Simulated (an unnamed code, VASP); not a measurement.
**TiO2 in VASP and in the unnamed code**

```
CELL_PARAMETERS angstrom
9.51996 0.00000 0.00000
0.00000 2.97576 0.00000
0.00000 0.00000 4.97020
ATOMIC_POSITIONS crystal
Ti 0.13911 0.24355 0.92088
Ti 0.86350 0.74355 0.08320
Ti 0.36350 0.74355 0.42088
Ti 0.63911 0.24355 0.58320
O 0.26790 0.24355 0.63543
O 0.71905 0.82092 0.34420
O 0.23471 0.74355 0.13543
O 0.76790 0.24355 0.86865
O 0.97095 0.24355 0.20538
O 0.03166 0.74355 0.79870
O 0.53166 0.74355 0.70538
O 0.47095 0.24355 0.29870
```

Change from the starting cell: atom 6 moved 0.30 Å; relaxed back.

Alike in both runs: task relaxation of cell and atoms; functional PBE; k mesh 4 × 8 × 4; occupations gaussian, width 0.05 eV; no spin polarisation.

|  | VASP | unnamed code |
| --- | --- | --- |
| version | VASP 6.6.1 | unnamed code |
| potentials or method | VASP PAW PBE potentials, release 64 (Ti_sv, O) | scalar-relativistic, plane waves, PAW |
| plane-wave cutoff (eV) | 600 | 420 |
| valence electrons in the cell | 96 | 96 |

```tsv
	VASP	unnamed code	unnamed code less VASP
gap on the k mesh at the Fermi level, each at its own relaxed structure (eV)	2.52	2.57	+0.044
relaxed volume (Å³/atom)	11.74	11.74	-0.006
relaxed length of the cell vector where the two differ most in proportion (Å)	4.960	4.970	+0.0102
```

Run times:

- unnamed code: 289 s of wall time on 2 threads of an Arm Neoverse V2, started by `dft run input.yaml --threads 2 --pin off --max-ram 5120MiB --backend cpu --events-out ev --progress --plain --runs-dir out`.

Each run was timed once on a shared host, so it is rough. The unnamed code's time covers its whole relaxation, of 8 steps. The unnamed code was a development build.
